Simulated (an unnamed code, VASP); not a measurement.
# Two plane-wave programs on Na3Zn2N

The input INCAR:

```
SYSTEM = Na3Zn2N
ALGO     = Normal         ! electronic algorithm
EDIFF    = 1E-7           ! SCF threshold, eV
ENCUT    = 520            ! plane-wave cutoff, eV
GGA      = PE             ! functional
ISIF     = 2              ! what is computed and relaxed
ISMEAR   = 0              ! smearing method
ISPIN    = 2              ! spin polarisation
LASPH    = .True.         ! aspherical terms in the spheres
LCHARG   = .False.        ! write CHGCAR
LORBIT   = 11             ! projections on sites
LREAL    = .False.        ! projectors in reciprocal space
LWAVE    = .False.        ! write WAVECAR
MAGMOM   = 0 0 0 0 0 1    ! initial moments
NBANDS   = 38             ! bands
NELM     = 150            ! most SCF steps
PREC     = Accurate       ! precision mode
SIGMA    = 0.1            ! smearing width, eV
```

The input KPOINTS:

```
k-points
0
Gamma
  6 6 4
  0 0 0
```

Contents of POSCAR:

```
Na3Zn2N
1.0
    5.2729797300      0.0000000000      0.0000000000
   -2.6364898600      4.5665344000      0.0000000000
    0.0000000000      0.0000000000      4.5562227800
Na Zn N
3 2 1
Direct
    0.0000000000      0.0000000000      0.5000000000
    0.3333333300      0.6666666700      0.5000000000
    0.6666666700      0.3333333300      0.5000000000
    0.3333333300      0.6666666700      0.0000000000
    0.6666666700      0.3333333300      0.0000000000
    0.0000000000      0.0000000000      0.0000000000
```

Input for the unnamed code:

```yaml
crystal:
  lattice:
    - [5.27297973, 0.0, 0.0]
    - [-2.63648986, 4.5665344, 0.0]
    - [0.0, 0.0, 4.55622278]
  atoms:
    - { symbol: Na, position: [0.0, 0.0, 0.5] }
    - { symbol: Na, position: [0.33333333, 0.66666667, 0.5] }
    - { symbol: Na, position: [0.66666667, 0.33333333, 0.5] }
    - { symbol: Zn, position: [0.33333333, 0.66666667, 0.0] }
    - { symbol: Zn, position: [0.66666667, 0.33333333, 0.0] }
    - { symbol: "N", position: [0.0, 0.0, 0.0], spin: 1.0 }
basis:
  ecutwfc: 420
kpoints:
  mp_grid: { grid: [6, 6, 4] }
hamiltonian:
  xc: pbe
scf:
  occupations: { method: gaussian, width: 0.1 }
  lower_state_search: "off"
output:
  forces: true
  stress: true
  eigenvalues: true
  populations: true
magnetization:
  spin_polarized: true
```

Alike in both runs: task single point; functional PBE; k mesh 6 × 6 × 4; occupations gaussian, width 0.1 eV; collinear spin.

|  | VASP | unnamed code |
| --- | --- | --- |
| version | VASP 6.6.1 | unnamed code |
| potentials or method | VASP PAW PBE potentials, release 64 (Na_pv, Zn, N) | scalar-relativistic, plane waves, PAW |
| plane-wave cutoff (eV) | 520 | 420 |
| valence electrons in the cell | 50 | 56 |

|  | VASP | unnamed code | unnamed code less VASP |
| --- | --- | --- | --- |
| gap on the k mesh at the Fermi level (eV) | none | none | - |
| pressure (GPa) | 8.9 | 8.8 | -0.13 |
| traceless stress, the component that is largest in VASP (GPa) | 18.68 | 18.46 | -0.221 |
| net moment per atom (μB) | 0.08 | 0.08 | 0.000 |
| size of the moment on the site where the two differ most (μB) | 0.50 | 0.61 | +0.113 |

Site moments also hang on the region over which each program counts them. A gap of «none» marks a metal or a gap that the smearing closes. The functional is the same, so the differences come from potentials, cutoffs and numerics. VASP's potentials hold 50 valence electrons a cell and the unnamed code's 56, so a difference there can come from the potentials and not from the codes.

Time and hardware:

- unnamed code: 17 s of wall time on 1 thread of an Arm Neoverse V1, started by `dft run input.yaml --threads 1 --pin off --max-ram 2560MiB --backend cpu --events-out ev --progress --plain --runs-dir out`.

Each run was timed once on a shared host, so it is rough. A run may also have computed things that aren't shown. The unnamed code was a development build. These times show the scale of the cost.
